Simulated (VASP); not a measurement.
# BaZrO3 (Pm-3m) in VASP: single point with PBE

Aim: the single point of BaZrO3 with PBE.

Program: VASP 6.6.1. These are calculated values, not measurements. Logs are shortened: lines on timing, memory, paths and dates and some standing lists are left out, and cuts for length are marked.

### Step 1. The cell of the first run

The structure is cubic, space group Pm-3m (No. 221). Conventional cell: a = 4.193 Å, b = 4.193 Å, c = 4.193 Å, α = 90.00°, β = 90.00°, γ = 90.00°. Ba (site symmetry m-3m) has 12 O at 2.97 Å and 8 Zr at 3.63 Å within 3.9 Å. Within 2.8 Å of Zr (site symmetry m-3m) lie 6 O at 2.10 Å. Within 2.8 Å of O (site symmetry 4/mmm) lie 2 Zr at 2.10 Å.

### Step 2. Single point, PBE

INCAR reads:

```
SYSTEM = BaZrO3
ALGO     = Normal         ! electronic algorithm
EDIFF    = 1E-6           ! SCF threshold, eV
ENCUT    = 600            ! plane-wave cutoff, eV
GGA      = PE             ! functional
GGA_COMPAT= .False.      
ISIF     = 2              ! what is computed and relaxed
ISMEAR   = 0              ! smearing method
LASPH    = .True.         ! aspherical terms in the spheres
LCHARG   = .False.        ! write CHGCAR
LREAL    = .False.        ! projectors in reciprocal space
LWAVE    = .False.        ! write WAVECAR
NBANDS   = 28             ! bands
NELM     = 120            ! most SCF steps
PREC     = Accurate       ! precision mode
SIGMA    = 0.02           ! smearing width, eV
```

KPOINTS reads:

```
k-points
0
Gamma
  6 6 6
  0 0 0
```

POSCAR reads:

```
BaZrO3
1.0
    4.1931639359      0.0000000000      0.0000000000
    0.0000000000      4.1931639359      0.0000000000
    0.0000000000      0.0000000000      4.1931639359
Ba Zr O
1 1 3
Direct
    0.0000000000      0.0000000000      0.0000000000
    0.5000000000      0.5000000000      0.5000000000
    0.5000000000      0.5000000000      0.0000000000
    0.0000000000      0.5000000000      0.5000000000
    0.5000000000      0.0000000000      0.5000000000
```

Potentials or basis: VASP PAW PBE potentials, release 64 (Ba_sv, Zr_sv, O).

Started as:

```console
$ cat potpaw_PBE.64/Ba_sv/POTCAR potpaw_PBE.64/Zr_sv/POTCAR potpaw_PBE.64/O/POTCAR > POTCAR
$ mpirun -np 1 vasp_std > vasp.out
```

OUTCAR:

```text
SYSTEM = BaZrO3
   EDIFF = 1E-6
   ENCUT = 600
   GGA = PE
   ISIF = 2
   ISMEAR = 0
   LASPH = .True.
   LREAL = .False.
   NELM = 120
   PREC = Accurate

 ion  position               nearest neighbor table
   1  0.000  0.000  0.000-   3 2.97   4 2.97   5 2.97   4 2.97   5 2.97   3 2.97   4 2.97   4 2.97
                             3 2.97   5 2.97   5 2.97   3 2.97   2 3.63   2 3.63   2 3.63   2 3.63
   2  0.500  0.500  0.500-   3 2.10   4 2.10   5 2.10   3 2.10   5 2.10   4 2.10   1 3.63   1 3.63
                             1 3.63   1 3.63   1 3.63   1 3.63   1 3.63   1 3.63
   3  0.500  0.500  0.000-   2 2.10   2 2.10   1 2.97   1 2.97   1 2.97   1 2.97
   4  0.000  0.500  0.500-   2 2.10   2 2.10   1 2.97   1 2.97   1 2.97   1 2.97
   5  0.500  0.000  0.500-   2 2.10   2 2.10   1 2.97   1 2.97   1 2.97   1 2.97

  LATTYP: Found a simple cubic cell.
 ALAT       =     4.1931639359

  Lattice vectors:

 A1 = (   4.1931639359,   0.0000000000,   0.0000000000)
 A2 = (   0.0000000000,   4.1931639359,   0.0000000000)
 A3 = (   0.0000000000,   0.0000000000,   4.1931639359)

Analysis of symmetry for initial positions (statically):
=====================================================================
 Subroutine PRICEL returns:
 Original cell was already a primitive cell.

 Routine SETGRP: Setting up the symmetry group for a
 simple cubic supercell.

 Subroutine GETGRP returns: Found 48 space group operations
 (whereof 48 operations were pure point group operations)
 out of a pool of 48 trial point group operations.

The static configuration has the point symmetry O_h .

Analysis of symmetry for dynamics (positions and initial velocities):
=====================================================================
 Subroutine PRICEL returns:
 Original cell was already a primitive cell.

 Routine SETGRP: Setting up the symmetry group for a
 simple cubic supercell.

 Subroutine GETGRP returns: Found 48 space group operations
 (whereof 48 operations were pure point group operations)
 out of a pool of 48 trial point group operations.

The dynamic configuration has the point symmetry O_h .

 Subroutine INISYM returns: Found 48 space group operations
 (whereof 48 operations are pure point group operations),
 and found     1 'primitive' translations

----------------------------------------------------------------------------------------

                                     Primitive cell

  volume of cell :      73.7268

  direct lattice vectors                    reciprocal lattice vectors
     4.193163936  0.000000000  0.000000000     0.238483402  0.000000000  0.000000000
     0.000000000  4.193163936  0.000000000     0.000000000  0.238483402  0.000000000
     0.000000000  0.000000000  4.193163936     0.000000000  0.000000000  0.238483402

  length of vectors
     4.193163936  4.193163936  4.193163936     0.238483402  0.238483402  0.238483402

  position of ions in fractional coordinates (direct lattice)
     0.000000000  0.000000000  0.000000000
     0.500000000  0.500000000  0.500000000
     0.500000000  0.500000000  0.000000000
     0.000000000  0.500000000  0.500000000
     0.500000000  0.000000000  0.500000000

  ion indices of the primitive-cell ions
   primitive index   ion index
                 1           1
                 2           2
                 3           3
                 4           4
                 5           5

----------------------------------------------------------------------------------------

 KPOINTS: k-points

Automatic generation of k-mesh.
 Grid dimensions read from file:
 generate k-points for:    6    6    6

 Generating k-lattice:

  Cartesian coordinates                     Fractional coordinates (reciprocal lattice)
     0.039747234  0.000000000  0.000000000     0.166666667  0.000000000  0.000000000
     0.000000000  0.039747234  0.000000000     0.000000000  0.166666667  0.000000000
     0.000000000  0.000000000  0.039747234     0.000000000  0.000000000  0.166666667

  Length of vectors
     0.039747234  0.039747234  0.039747234

  Shift w.r.t. Gamma in fractional coordinates (k-lattice)
     0.000000000  0.000000000  0.000000000

 Subroutine IBZKPT returns following result:
 ===========================================

 Found     20 irreducible k-points:

 Following reciprocal coordinates:
            Coordinates               Weight
  0.000000  0.000000  0.000000      1.000000
  0.166667  0.000000  0.000000      6.000000
  0.333333  0.000000  0.000000      6.000000
  0.500000  0.000000  0.000000      3.000000
  0.166667  0.166667  0.000000     12.000000
  0.333333  0.166667  0.000000     24.000000
[... 12 lines left out ...]
  0.500000  0.500000  0.333333      6.000000
  0.500000  0.500000  0.500000      1.000000
   k-points           NKPTS =     20   k-points in BZ     NKDIM =     20   number of bands    NBANDS=     28
   number of dos      NEDOS =    301   number of ions     NIONS =      5
   total plane-waves  NPLWV =  46656
   dimension x,y,z NGX =    36 NGY =   36 NGZ =   36
   dimension x,y,z NGXF=    72 NGYF=   72 NGZF=   72
   ions per type =               1   1   3
   NGX,Y,Z   is equivalent  to a cutoff of  14.27, 14.27, 14.27 a.u.
   NGXF,Y,Z  is equivalent  to a cutoff of  28.55, 28.55, 28.55 a.u.
 SYSTEM =  BaZrO3
   PREC   = accura    normal or accurate (medium, high low for compatibility)
   ISTART =      0    job   : 0-new  1-cont  2-samecut
   ICHARG =      2    charge: 1-file 2-atom 10-const
   ISPIN  =      1    spin polarized calculation?
   LNONCOLLINEAR =      F non collinear calculations
   LSORBIT =      F    spin-orbit coupling
   LASPH  =      T    aspherical Exc in radial PAW
   ENCUT  =  600.0 eV  44.10 Ry    6.64 a.u.   8.37  8.37  8.37*2*pi/ulx,y,z
   NELM   =    120;   NELMIN=  2; NELMDL= -5     # of ELM steps
   EDIFF  = 0.1E-05   stopping-criterion for ELM
   LREAL  =      F    real-space projection
   EDIFFG = 0.1E-04   stopping-criterion for IOM
   NSW    =      0    number of steps for IOM
   IBRION =     -1    ionic relax: 0-MD 1-quasi-New 2-CG
   NFREE  =      0    steps in history (QN), initial steepest desc. (CG)
   ISIF   =      2    stress and relaxation
   ISYM   =      2    0-nonsym 1-usesym 2-fastsym
   POTIM  = 0.5000    time-step for ionic-motion
   TEBEG  =    0.0;   TEEND  =   0.0 temperature during run
   PSTRESS=    0.0 pullay stress
   NELECT =      40.0000    total number of electrons
   NUPDOWN=      -1.0000    fix difference up-down
   EMIN   =  10.00;   EMAX   =-10.00  energy-range for DOS
   EFERMI =   0.00;   METHOD = LEGACY
   ISMEAR =     0;   SIGMA  =   0.02  broadening in eV -4-tet -1-fermi 0-gaus
   EFERMI_NEDOS =   21; number of points for ismear=-14 and -15
   IALGO  =     38    algorithm
   IMIX   =      4    mixing-type and parameters
     AMIX     =   0.40;   BMIX     =  1.00
     AMIX_MAG =   1.60;   BMIX_MAG =  1.00
  volume/ion in A,a.u.               =      14.75        99.51
  Fermi-wavevector in a.u.,A,eV,Ry     =   1.335220  2.523201 24.256654  1.782814
  Thomas-Fermi vector in A             =   2.463941
   LORBIT       =      0    0 simple, 1 ext, 2 COOP (PROOUT), +10 PAW based schemes
   GGA     = PE    functional components
   LHFCALC =     F    Hartree Fock is set to
   AEXX    =    0.0000 exact exchange contribution
   IVDW    =     0    specifies the selected vdW correction
   LEPSILON=     F    determine dielectric tensor
   LRPA    =     F    only Hartree local field effects (RPA)
 non-spin polarized calculation
 Gauss-broadening in eV      SIGMA  =   0.02
  energy-cutoff  :      600.00
  volume of cell :       73.73
 maximum number of plane-waves:      2517
 NGX is ok and might be reduce to    36
   NGX = 17   NGY = 17   NGZ = 17

 number of electron      40.0000010 magnetization

 Free energy of the ion-electron system (eV)
  ---------------------------------------------------
  ext. energy  EPLUGINS =         0.00000000
  ---------------------------------------------------
  free energy    TOTEN  =       -41.69662919 eV

  energy without entropy =      -41.69662919  energy(sigma->0) =      -41.69662919

 E-fermi :   3.9381     XC(G=0): -10.7645

 val. band max:        3.7787552819   @ k =   0.5000   0.5000   0.5000
 cond. band min:       6.9659480911   @ k =   0.0000   0.0000   0.0000
 fundamental gap:      3.1871928092
 Fermi energy:         3.9381069648

 k-point     1 :       0.0000    0.0000    0.0000
  band No.  band energies     occupation
      1     -43.2487      2.00000
      2     -21.5402      2.00000
      3     -21.4083      2.00000
      4     -21.4083      2.00000
      5     -21.4083      2.00000
      6     -12.5905      2.00000
[... 20 lines left out ...]
     27      11.2124      0.00000
     28      11.2124      0.00000

 k-point     2 :       0.1667    0.0000    0.0000
  band No.  band energies     occupation
      1     -43.2478      2.00000
      2     -21.6188      2.00000
      3     -21.4066      2.00000
      4     -21.4066      2.00000
      5     -21.3780      2.00000
      6     -12.5969      2.00000
[... 20 lines left out ...]
     27      11.2135      0.00000
     28      11.9610      0.00000

 k-point     3 :       0.3333    0.0000    0.0000
  band No.  band energies     occupation
      1     -43.2462      2.00000
      2     -21.7492      2.00000
      3     -21.4031      2.00000
      4     -21.4031      2.00000
      5     -21.3391      2.00000
      6     -12.7011      2.00000
[... 20 lines left out ...]
     27      11.3737      0.00000
     28      11.6168      0.00000

 k-point     4 :       0.5000    0.0000    0.0000
  band No.  band energies     occupation
      1     -43.2453      2.00000
      2     -21.8091      2.00000
      3     -21.4014      2.00000
      4     -21.4014      2.00000
      5     -21.3226      2.00000
      6     -12.7602      2.00000
[... 454 lines left out ...]
     27      12.0291      0.00000
     28      12.7133      0.00000

 k-point    19 :       0.5000    0.5000    0.3333
  band No.  band energies     occupation
      1     -43.2396      2.00000
      2     -21.6429      2.00000
      3     -21.6429      2.00000
      4     -21.5816      2.00000
      5     -21.4204      2.00000
      6     -11.6607      2.00000
[... 20 lines left out ...]
     27      12.2888      0.00000
     28      13.0363      0.00000

 k-point    20 :       0.5000    0.5000    0.5000
  band No.  band energies     occupation
      1     -43.2388      2.00000
      2     -21.6405      2.00000
      3     -21.6405      2.00000
      4     -21.6405      2.00000
      5     -21.4114      2.00000
      6     -11.3786      2.00000
[... 20 lines left out ...]
     27      12.9148      0.00000
     28      12.9148      0.00000

------------------------ aborting loop because EDIFF is reached ----------------------------------------

  FORCE on cell =-STRESS in cart. coord.  units (eV):
  Direction    XX          YY          ZZ          XY          YZ          ZX
  --------------------------------------------------------------------------------------
  -------------------------------------------------------------------------------------
  Total        2.1703585      2.1703585      2.1703585      0.0000000      0.0000000      0.0000000
  in kB       47.1646402     47.1646402     47.1646402      0.0000000      0.0000000      0.0000000
  external PRESSURE =      47.1646402 kB  Pullay stress =       0.0000000 kB

 VOLUME and BASIS-vectors are now :
 -----------------------------------------------------------------------------
  energy-cutoff  :      600.00
  volume of cell :       73.73
      direct lattice vectors                 reciprocal lattice vectors
     4.193163936  0.000000000  0.000000000     0.238483402  0.000000000  0.000000000
     0.000000000  4.193163936  0.000000000     0.000000000  0.238483402  0.000000000
     0.000000000  0.000000000  4.193163936     0.000000000  0.000000000  0.238483402

 POSITION                                       TOTAL-FORCE (eV/Angst)
 -----------------------------------------------------------------------------------
      0.00000      0.00000      0.00000         0.000000      0.000000      0.000000
      2.09658      2.09658      2.09658         0.000000      0.000000      0.000000
      2.09658      2.09658      0.00000         0.000000      0.000000      0.000000
      0.00000      2.09658      2.09658         0.000000      0.000000      0.000000
      2.09658      0.00000      2.09658         0.000000      0.000000      0.000000
 -----------------------------------------------------------------------------------
    total drift:                                0.000000      0.000000      0.000000

  FREE ENERGIE OF THE ION-ELECTRON SYSTEM (eV)
  ---------------------------------------------------
  free  energy   TOTEN  =       -41.6966291948 eV

  energy  without entropy=      -41.6966291948  energy(sigma->0) =      -41.69662919
```

Wall time 38 s (1 thread of Intel Xeon 8481C, shared host); peak memory 0.23 GiB.

Results:

| Property | Result |
| --- | --- |
| Free energy | -41.6966 eV |
| Pressure | 4.7 GPa |
| Band gap on the k mesh | 3.19 eV (least direct gap 3.41 eV) |

Caveat: the cell stands under pressure; spin-orbit coupling is left out, which moves the levels of the heavy elements. A k mesh can miss the band edges.
